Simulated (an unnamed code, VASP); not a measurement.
**One calculation of Ga, two programs**

The input INCAR:

```
SYSTEM = Ga
PREC = Accurate
ENCUT = 520
EDIFF = 1E-6
ISMEAR = 0
SIGMA = 0.1
LREAL = .FALSE.
LASPH = .TRUE.
NELM = 60
ALGO = Fast
ISIF = 2
LWAVE = .FALSE.
LCHARG = .TRUE.
GGA = PS
LELF = .TRUE.
LVHAR = .TRUE.
NBANDS = 34
```

KPOINTS

```
Automatic mesh
0
G
  10 10 8
  0 0 0
```

Contents of POSCAR:

```
Ga
1.0
    3.9528402653     -2.3746046513     -0.0060027042
    3.9528402653      2.3746046513      0.0060027042
    0.0000000000      0.0115796953      4.5806222673
Ga
4
Direct
    1.0244741655      0.3161661804      0.2539106811
    0.3161661804      1.0244741655      0.7460893189
    0.0079835426      0.6513761115      0.7172412679
    0.6513761115      0.0079835426      0.2827587321
```

Input for the unnamed code:

```yaml
crystal:
  lattice:
    - [3.9528402653, -2.3746046513, -0.0060027042]
    - [3.9528402653, 2.3746046513, 0.0060027042]
    - [0.0, 0.0115796953, 4.5806222673]
  atoms:
    - { symbol: Ga, position: [1.0244741655, 0.3161661804, 0.2539106811] }
    - { symbol: Ga, position: [0.3161661804, 1.0244741655, 0.7460893189] }
    - { symbol: Ga, position: [0.0079835426, 0.6513761115, 0.7172412679] }
    - { symbol: Ga, position: [0.6513761115, 0.0079835426, 0.2827587321] }
basis:
  ecutwfc: 420
kpoints:
  mp_grid: { grid: [10, 10, 8] }
hamiltonian:
  xc: pbesol
scf:
  occupations: { method: gaussian, width: 0.1 }
output:
  forces: true
  stress: true
  eigenvalues: true
```

Alike in both runs: task single point; functional PBEsol; k mesh 10 × 10 × 8; occupations gaussian, width 0.1 eV; no spin polarisation.

|  | VASP | unnamed code |
| --- | --- | --- |
| version | VASP 6.6.1 | unnamed code |
| potentials or method | VASP PAW PBE potentials, release 64 (Ga_d) | scalar-relativistic, plane waves, PAW |
| plane-wave cutoff (eV) | 520 | 420 |
| valence electrons in the cell | 52 | 52 |

The unnamed code gave:

| Item | Value |
| --- | --- |
| gap on the k mesh at the Fermi level (eV) | none |
| pressure (GPa) | -1.5 |
| traceless stress, the component that is largest in VASP (GPa) | -3.66 |
| rms of the force components (eV/Å) | 0.668 |

Task: Which values does VASP return?

Result: gap on the k mesh at the Fermi level (eV): none; pressure (GPa): -1.6; traceless stress, the component that is largest in VASP (GPa): -3.68; rms of the force components (eV/Å): 0.671.

VASP's potentials were made for PBE, not for PBEsol. Atom by atom the forces differ by 0.004 eV/Å (rms over components). A gap of «none» marks a metal or a gap that the smearing closes. With one functional, cell and mesh, what is left measures potentials, basis and numerics.
